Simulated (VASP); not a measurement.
## Si: single point with PBE

Crystal: Si.

```
Si
1.0
     3.86794    0.00000    0.00000
     0.00000    5.47009    0.00000
     0.00000    0.00000    3.86794
Si
4
Cartesian
  0.0000 0.0000 0.0000
  1.9340 2.7350 1.9340
  0.0000 1.3675 1.9340
  1.9340 4.1026 0.0000
```

* Program: VASP 6.6.1
* Task: single point
* Functional: PBE
* Potentials or basis: VASP PAW PBE potentials, release 64 (Si)
* Cutoff: 500 eV
* k mesh: 8 × 6 × 8
* Occupations: gaussian, width 0.02 eV
* Spin: no spin polarisation

```yaml
Pressure: -0.1 GPa
Band_gap_on_the_k_mesh: 0.61 eV
```

Levels at points of the mesh, in eV from the valence-band top:
```
           k point  band 4  band 5  band 6  band 7  band 8  band 9  band 10  band 11  band 12  band 13
(0.00, 0.00, 0.00)   -2.79   -2.79    0.00    0.00    0.00    0.75     0.75     2.56     2.56     2.56
(0.50, 0.00, 0.00)   -5.44   -3.67   -3.67   -1.30   -1.30    2.44     2.44     4.75     4.75     5.08
(0.00, 0.50, 0.00)   -3.52   -1.85   -1.85   -1.85   -1.85    1.15     1.15     3.14     3.14     5.69
(0.50, 0.50, 0.00)   -6.87   -1.18   -1.18   -1.18   -1.18    1.46     1.46     3.35     3.35     3.35
(0.50, 0.00, 0.50)   -7.74   -2.79   -2.79   -2.79   -2.79    0.75     0.75     0.75     0.75     9.93
(0.50, 0.50, 0.50)   -7.59   -3.76   -3.76   -3.76   -3.76    4.27     4.27     4.27     4.27     4.93
```

Run time: 45 s on 1 thread of Intel Xeon 8481C, with other jobs on the host, peak memory 0.2 GiB.

A k mesh can miss the band edges.
